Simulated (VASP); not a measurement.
# SrCl (Pm-3m) in VASP: further runs

The runs below take SrCl through relaxation of cell and atoms, with PBE.

All numbers are computed with VASP 6.6.1; they aren't measurements. Logs are shortened: lines on timing, memory, paths and dates and some standing lists are left out, and cuts for length are marked.

## 1. The cell of the first run

Symmetry: Pm-3m, No. 221, cubic system. Conventional cell: a = 3.968 Å, b = 3.968 Å, c = 3.968 Å, α = 90.00°, β = 90.00°, γ = 90.00°. Within 4.5 Å of Sr (site symmetry m-3m) lie 8 Cl at 3.44 Å and 6 Sr at 3.97 Å. Within 4.5 Å of Cl (site symmetry m-3m) lie 8 Sr at 3.44 Å and 6 Cl at 3.97 Å.

The cell was generated, and may not be a known phase.

## 2. Relaxation of cell and atoms, PBE

Contents of INCAR:

```
PREC = Accurate
ENCUT = 600
EDIFF = 1E-7
ISMEAR = 0
SIGMA = 0.1
LREAL = F
LASPH = T
NELM = 60
ALGO = Normal
ISIF = 3
LWAVE = F
LCHARG = F
GGA = PE
IBRION = 2
NSW = 100
EDIFFG = -0.01
```

Contents of KPOINTS:

```
Automatic mesh
0
Gamma
  14 14 14
```

Contents of POSCAR:

```
SrCl
1.0
    3.9681283000      0.0000000000      0.0000000000
    0.0000000000      3.9681283000      0.0000000000
    0.0000000000      0.0000000000      3.9681283000
Sr Cl
1 1
Direct
    0.0000000000      0.0000000000      0.0000000000
    0.5000000000      0.5000000000      0.5000000000
```

Potentials or basis: VASP PAW PBE potentials, release 64 (Sr_sv, Cl).

On the command line:

```console
> cat potpaw_PBE.64/Sr_sv/POTCAR potpaw_PBE.64/Cl/POTCAR > POTCAR
> mpirun -np 1 vasp_std > vasp.out
```

OUTCAR:

```text
PREC = Accurate
   ENCUT = 600
   EDIFF = 1E-7
   ISMEAR = 0
   LREAL = F
   LASPH = T
   NELM = 60
   ISIF = 3
   GGA = PE
   IBRION = 2
   NSW = 100
   EDIFFG = -0.01

 ion  position               nearest neighbor table
   1  0.000  0.000  0.000-   2 3.44   2 3.44   2 3.44   2 3.44   2 3.44   2 3.44   2 3.44   2 3.44

   2  0.500  0.500  0.500-   1 3.44   1 3.44   1 3.44   1 3.44   1 3.44   1 3.44   1 3.44   1 3.44

  LATTYP: Found a simple cubic cell.
 ALAT       =     3.9681283000

  Lattice vectors:

 A1 = (   3.9681283000,   0.0000000000,   0.0000000000)
 A2 = (   0.0000000000,   3.9681283000,   0.0000000000)
 A3 = (   0.0000000000,   0.0000000000,   3.9681283000)

Analysis of symmetry for initial positions (statically):
=====================================================================
 Subroutine PRICEL returns:
 Original cell was already a primitive cell.

 Routine SETGRP: Setting up the symmetry group for a
 simple cubic supercell.

 Subroutine GETGRP returns: Found 48 space group operations
 (whereof 48 operations were pure point group operations)
 out of a pool of 48 trial point group operations.

The static configuration has the point symmetry O_h .

Analysis of symmetry for dynamics (positions and initial velocities):
=====================================================================
 Subroutine PRICEL returns:
 Original cell was already a primitive cell.

 Routine SETGRP: Setting up the symmetry group for a
 simple cubic supercell.

 Subroutine GETGRP returns: Found 48 space group operations
 (whereof 48 operations were pure point group operations)
 out of a pool of 48 trial point group operations.

The dynamic configuration has the point symmetry O_h .

 Subroutine INISYM returns: Found 48 space group operations
 (whereof 48 operations are pure point group operations),
 and found     1 'primitive' translations

----------------------------------------------------------------------------------------

                                     Primitive cell

  volume of cell :      62.4823

  direct lattice vectors                    reciprocal lattice vectors
     3.968128300  0.000000000  0.000000000     0.252007981  0.000000000  0.000000000
     0.000000000  3.968128300  0.000000000     0.000000000  0.252007981  0.000000000
     0.000000000  0.000000000  3.968128300     0.000000000  0.000000000  0.252007981

  length of vectors
     3.968128300  3.968128300  3.968128300     0.252007981  0.252007981  0.252007981

  position of ions in fractional coordinates (direct lattice)
     0.000000000  0.000000000  0.000000000
     0.500000000  0.500000000  0.500000000

  ion indices of the primitive-cell ions
   primitive index   ion index
                 1           1
                 2           2

----------------------------------------------------------------------------------------

 KPOINTS: Automatic mesh

Automatic generation of k-mesh.
 Grid dimensions read from file:
 generate k-points for:   14   14   14

 Generating k-lattice:

  Cartesian coordinates                     Fractional coordinates (reciprocal lattice)
     0.018000570  0.000000000  0.000000000     0.071428571  0.000000000  0.000000000
     0.000000000  0.018000570  0.000000000     0.000000000  0.071428571  0.000000000
     0.000000000  0.000000000  0.018000570     0.000000000  0.000000000  0.071428571

  Length of vectors
     0.018000570  0.018000570  0.018000570

  Shift w.r.t. Gamma in fractional coordinates (k-lattice)
     0.000000000  0.000000000  0.000000000

 Subroutine IBZKPT returns following result:
 ===========================================

 Found    120 irreducible k-points:

 Following reciprocal coordinates:
            Coordinates               Weight
  0.000000  0.000000  0.000000      1.000000
  0.071429  0.000000  0.000000      6.000000
  0.142857  0.000000  0.000000      6.000000
  0.214286  0.000000  0.000000      6.000000
  0.285714  0.000000  0.000000      6.000000
  0.357143  0.000000  0.000000      6.000000
[... 16 lines left out ...]
  0.285714  0.214286  0.000000     24.000000
  0.357143  0.214286  0.000000     24.000000
 [... further k-points ...]
   k-points           NKPTS =    120   k-points in BZ     NKDIM =    120   number of bands    NBANDS=     12
   number of dos      NEDOS =    301   number of ions     NIONS =      2
   total plane-waves  NPLWV =  32768
   dimension x,y,z NGX =    32 NGY =   32 NGZ =   32
   dimension x,y,z NGXF=    64 NGYF=   64 NGZF=   64
   ions per type =               1   1
   NGX,Y,Z   is equivalent  to a cutoff of  13.41, 13.41, 13.41 a.u.
   NGXF,Y,Z  is equivalent  to a cutoff of  26.81, 26.81, 26.81 a.u.
 SYSTEM =  unknown system
   PREC   = accura    normal or accurate (medium, high low for compatibility)
   ISTART =      0    job   : 0-new  1-cont  2-samecut
   ICHARG =      2    charge: 1-file 2-atom 10-const
   ISPIN  =      1    spin polarized calculation?
   LNONCOLLINEAR =      F non collinear calculations
   LSORBIT =      F    spin-orbit coupling
   LASPH  =      T    aspherical Exc in radial PAW
   ENCUT  =  600.0 eV  44.10 Ry    6.64 a.u.   7.93  7.93  7.93*2*pi/ulx,y,z
   NELM   =     60;   NELMIN=  2; NELMDL= -5     # of ELM steps
   EDIFF  = 0.1E-06   stopping-criterion for ELM
   LREAL  =      F    real-space projection
   EDIFFG = -.1E-01   stopping-criterion for IOM
   NSW    =    100    number of steps for IOM
   IBRION =      2    ionic relax: 0-MD 1-quasi-New 2-CG
   NFREE  =      1    steps in history (QN), initial steepest desc. (CG)
   ISIF   =      3    stress and relaxation
   ISYM   =      2    0-nonsym 1-usesym 2-fastsym
   POTIM  = 0.5000    time-step for ionic-motion
   TEBEG  =    0.0;   TEEND  =   0.0 temperature during run
   PSTRESS=    0.0 pullay stress
   NELECT =      17.0000    total number of electrons
   NUPDOWN=      -1.0000    fix difference up-down
   EMIN   =  10.00;   EMAX   =-10.00  energy-range for DOS
   EFERMI =   0.00;   METHOD = LEGACY
   ISMEAR =     0;   SIGMA  =   0.10  broadening in eV -4-tet -1-fermi 0-gaus
   EFERMI_NEDOS =   21; number of points for ismear=-14 and -15
   IALGO  =     38    algorithm
   IMIX   =      4    mixing-type and parameters
     AMIX     =   0.40;   BMIX     =  1.00
     AMIX_MAG =   1.60;   BMIX_MAG =  1.00
  volume/ion in A,a.u.               =      31.24       210.83
  Fermi-wavevector in a.u.,A,eV,Ry     =   1.060813  2.004646 15.310961  1.125324
  Thomas-Fermi vector in A             =   2.196207
   LORBIT       =      0    0 simple, 1 ext, 2 COOP (PROOUT), +10 PAW based schemes
   GGA     = PE    functional components
   LHFCALC =     F    Hartree Fock is set to
   AEXX    =    0.0000 exact exchange contribution
   IVDW    =     0    specifies the selected vdW correction
   LEPSILON=     F    determine dielectric tensor
   LRPA    =     F    only Hartree local field effects (RPA)
 conjugate gradient relaxation of ions
 non-spin polarized calculation
 Gauss-broadening in eV      SIGMA  =   0.10
  energy-cutoff  :      600.00
  volume of cell :       62.48
 maximum number of plane-waves:      2176
 NGX is ok and might be reduce to    32

--------------------------------------- Ionic step        1  -------------------------------------------

 number of electron      16.9999997 magnetization

 Free energy of the ion-electron system (eV)
  ---------------------------------------------------
  ext. energy  EPLUGINS =         0.00000000
  ---------------------------------------------------
  free energy    TOTEN  =        -6.01191658 eV

  energy without entropy =       -6.00250736  energy(sigma->0) =       -6.00721197

------------------------ aborting loop because EDIFF is reached ----------------------------------------

  FORCE on cell =-STRESS in cart. coord.  units (eV):
  Direction    XX          YY          ZZ          XY          YZ          ZX
  --------------------------------------------------------------------------------------
  -------------------------------------------------------------------------------------
  Total       -0.2671044     -0.2671044     -0.2671044      0.0000000      0.0000000      0.0000000
  in kB       -6.8491152     -6.8491152     -6.8491152      0.0000000      0.0000000      0.0000000
  external PRESSURE =      -6.8491152 kB  Pullay stress =       0.0000000 kB

 VOLUME and BASIS-vectors are now :
 -----------------------------------------------------------------------------
  energy-cutoff  :      600.00
  volume of cell :       62.48
      direct lattice vectors                 reciprocal lattice vectors
     3.968128300  0.000000000  0.000000000     0.252007981  0.000000000  0.000000000
     0.000000000  3.968128300  0.000000000     0.000000000  0.252007981  0.000000000
     0.000000000  0.000000000  3.968128300     0.000000000  0.000000000  0.252007981
[... 73 lines left out ...]
 POSITION                                       TOTAL-FORCE (eV/Angst)
 -----------------------------------------------------------------------------------
      0.00000      0.00000      0.00000        -0.000000     -0.000000      0.000000
      1.94840      1.94840      1.94840         0.000000      0.000000      0.000000
 -----------------------------------------------------------------------------------
    total drift:                                0.000000      0.000000     -0.000000

  FREE ENERGIE OF THE ION-ELECTRON SYSTEM (eV)
  ---------------------------------------------------
  free  energy   TOTEN  =        -6.0198805751 eV

  energy  without entropy=       -6.0099764915  energy(sigma->0) =       -6.01492853

--------------------------------------- Ionic step        4  -------------------------------------------

 number of electron      17.0000000 magnetization

 Free energy of the ion-electron system (eV)
  ---------------------------------------------------
  ext. energy  EPLUGINS =         0.00000000
  ---------------------------------------------------
  free energy    TOTEN  =        -6.01999304 eV

  energy without entropy =       -6.01005435  energy(sigma->0) =       -6.01502370

 E-fermi :   5.1498     XC(G=0):  -8.7753

 val. band max:        5.1479047254   @ k =   0.2857   0.2857   0.0714
 cond. band min:       5.1748140378   @ k =   0.3571   0.2143   0.0000
 fundamental gap:      0.0269093124
 Fermi energy:         5.1497557296

 k-point     1 :       0.0000    0.0000    0.0000
  band No.  band energies     occupation
      1     -32.2830      2.00000
      2     -14.1858      2.00000
      3     -14.1858      2.00000
      4     -14.1858      2.00000
      5     -12.8932      2.00000
      6      -0.5839      2.00000
      7      -0.5839      2.00000
      8      -0.5839      2.00000
      9       3.2568      2.00000
     10       4.4928      2.00000
     11       4.4928      2.00000
     12       8.7868      0.00000

 k-point     2 :       0.0714    0.0000    0.0000
  band No.  band energies     occupation
      1     -32.2821      2.00000
      2     -14.2122      2.00000
      3     -14.1843      2.00000
      4     -14.1843      2.00000
      5     -12.8701      2.00000
      6      -0.7051      2.00000
      7      -0.5869      2.00000
      8      -0.5869      2.00000
      9       3.4007      2.00000
     10       4.5275      2.00000
     11       4.6081      2.00000
     12       8.7608      0.00000
[... 316 lines left out ...]
 k-point    24 :       0.3571    0.2143    0.0000
  band No.  band energies     occupation
      1     -32.2625      2.00000
      2     -14.4923      2.00000
      3     -14.2787      2.00000
      4     -14.1522      2.00000
      5     -12.5867      2.00000
      6      -1.8214      2.00000
      7      -1.0749      2.00000
      8      -0.5614      2.00000
      9       5.1748      0.72306
     10       5.7956      0.00000
     11       6.8209      0.00000
     12       7.7800      0.00000

 [... further k-points ...]

------------------------ aborting loop because EDIFF is reached ----------------------------------------

  FORCE on cell =-STRESS in cart. coord.  units (eV):
  Direction    XX          YY          ZZ          XY          YZ          ZX
  --------------------------------------------------------------------------------------
  -------------------------------------------------------------------------------------
  Total        0.0000749      0.0000749      0.0000749      0.0000000      0.0000000      0.0000000
  in kB        0.0020427      0.0020427      0.0020427      0.0000000      0.0000000      0.0000000
  external PRESSURE =       0.0020427 kB  Pullay stress =       0.0000000 kB

 VOLUME and BASIS-vectors are now :
 -----------------------------------------------------------------------------
  energy-cutoff  :      600.00
  volume of cell :       58.74
      direct lattice vectors                 reciprocal lattice vectors
     3.887316492 -0.000000000  0.000000000     0.257246870 -0.000000000  0.000000000
     0.000000000  3.887316492  0.000000000     0.000000000  0.257246870 -0.000000000
    -0.000000000  0.000000000  3.887316492    -0.000000000  0.000000000  0.257246870

 POSITION                                       TOTAL-FORCE (eV/Angst)
 -----------------------------------------------------------------------------------
      0.00000      0.00000      0.00000        -0.000000     -0.000000      0.000000
      1.94366      1.94366      1.94366         0.000000      0.000000      0.000000
 -----------------------------------------------------------------------------------
    total drift:                                0.000000      0.000000     -0.000000

  FREE ENERGIE OF THE ION-ELECTRON SYSTEM (eV)
  ---------------------------------------------------
  free  energy   TOTEN  =        -6.0199930376 eV

  energy  without entropy=       -6.0100543543  energy(sigma->0) =       -6.01502370

 reached required accuracy - stopping structural energy minimisation
```

Wall time 74 s (1 thread of Intel Xeon 6975P-C (Granite Rapids), shared host); peak memory 0.28 GiB.

Results:

* Free energy: -6.0200 eV
* Relaxed volume: 29.37 Å³/atom
* Relaxed cell: a = 3.887 Å, b = 3.887 Å, c = 3.887 Å, α = 90.00°, β = 90.00°, γ = 90.00°
* Space group after relaxing (to 0.1 Å): Pm-3m (No. 221)
* Energy gained by relaxing: 4.0 meV/atom
* Ionic steps: 4
* Pressure after relaxing: 0.0 GPa
* Band gap on the k mesh: zero (an odd number of electrons rules out a gap without spin polarisation)

The path:
```
step  energy change (eV)  largest force (eV/Å)  pressure (GPa)  volume (Å³)
   1              0.0000                0.0000           -0.68        62.48
   2             -0.0043                0.0000           -0.47        61.28
   3             -0.0080                0.0000           -0.08        59.17
   4             -0.0081                0.0000            0.00        58.74
```

Final structure:
```
Sr Cl
1.0
     3.88732    0.00000    0.00000
     0.00000    3.88732    0.00000
     0.00000    0.00000    3.88732
Sr Cl
1 1
Direct
  0.00000 0.00000 0.00000
  0.50000 0.50000 0.50000
```

Caveat: an odd number of electrons without spin polarisation forces a metal; a magnetic or distorted state may lie lower.

## 3. Relaxation of cell and atoms, PBE

This run uses another cell than the first one, of 29.28 Å³/atom.

Contents of INCAR:

```
PREC     = Accurate       # precision mode
ENCUT    = 600            # plane-wave cutoff, eV
EDIFF    = 1E-7           # SCF threshold, eV
ISMEAR   = 0              # smearing method
SIGMA    = 0.1            # smearing width, eV
LREAL    = False          # projectors in reciprocal space
LASPH    = True           # aspherical terms in the spheres
NELM     = 60             # most SCF steps
ALGO     = Normal         # electronic algorithm
ISIF     = 3              # what is computed and relaxed
LWAVE    = False          # write WAVECAR
LCHARG   = False          # write CHGCAR
GGA      = PE             # functional
IBRION   = 2              # ionic algorithm
NSW      = 100            # ionic steps
EDIFFG   = -0.01          # ionic threshold
```

Contents of KPOINTS:

```
regular mesh
0
Gamma
  14 14 14
```

Contents of POSCAR:

```
SrCl
1.0
    3.8832858523      0.0000000000      0.0000000000
    0.0000000000      3.8832858523      0.0000000000
    0.0000000000      0.0000000000      3.8832858523
Sr Cl
1 1
Direct
    0.0000000000      0.0000000000      0.0000000000
    0.5000000000      0.5000000000      0.5000000000
```

Potentials or basis: VASP PAW PBE potentials, release 64 (Sr_sv, Cl).

On the command line:

```console
> cat potpaw_PBE.64/Sr_sv/POTCAR potpaw_PBE.64/Cl/POTCAR > POTCAR
> mpirun -np 1 vasp_std > vasp.out
```

Wall time 21 s (1 thread of Intel Xeon 6975P-C (Granite Rapids), shared host); peak memory 0.25 GiB.

It converged, with:

```yaml
Free_energy: -6.0198 eV
Pressure_after_relaxing: 0.0 GPa
Band_gap_on_the_k_mesh: zero (an odd number of electrons rules out a gap without spin polarisation)
```

Final structure:
```xyz
2
Lattice="3.8833 0.0000 0.0000 0.0000 3.8833 0.0000 0.0000 0.0000 3.8833" Properties=species:S:1:pos:R:3 pbc="T T T"
Sr    0.0000    0.0000    0.0000
Cl    1.9416    1.9416    1.9416
```

Levels at points of the mesh, in eV from the Fermi level:
```
           k point  band 5  band 6  band 7  band 8  band 9  band 10  band 11  band 12
(0.00, 0.00, 0.00)  -18.06   -5.74   -5.74   -5.74   -1.89    -0.66    -0.66     3.64
(0.50, 0.00, 0.00)  -17.67   -7.44   -5.81   -5.81    0.29     1.30     1.53     3.38
(0.50, 0.50, 0.00)  -17.81   -6.73   -6.73   -5.55   -0.84     0.35     1.92     1.92
(0.50, 0.50, 0.50)  -17.67   -6.96   -6.96   -6.96    2.65     2.65     2.65     2.87
```

Caveat: the relaxation stopped at its first step, so nothing moved; an odd number of electrons without spin polarisation forces a metal; a magnetic or distorted state may lie lower.

The gap in the log of VASP goes by the Fermi energy; the results here count the filled bands.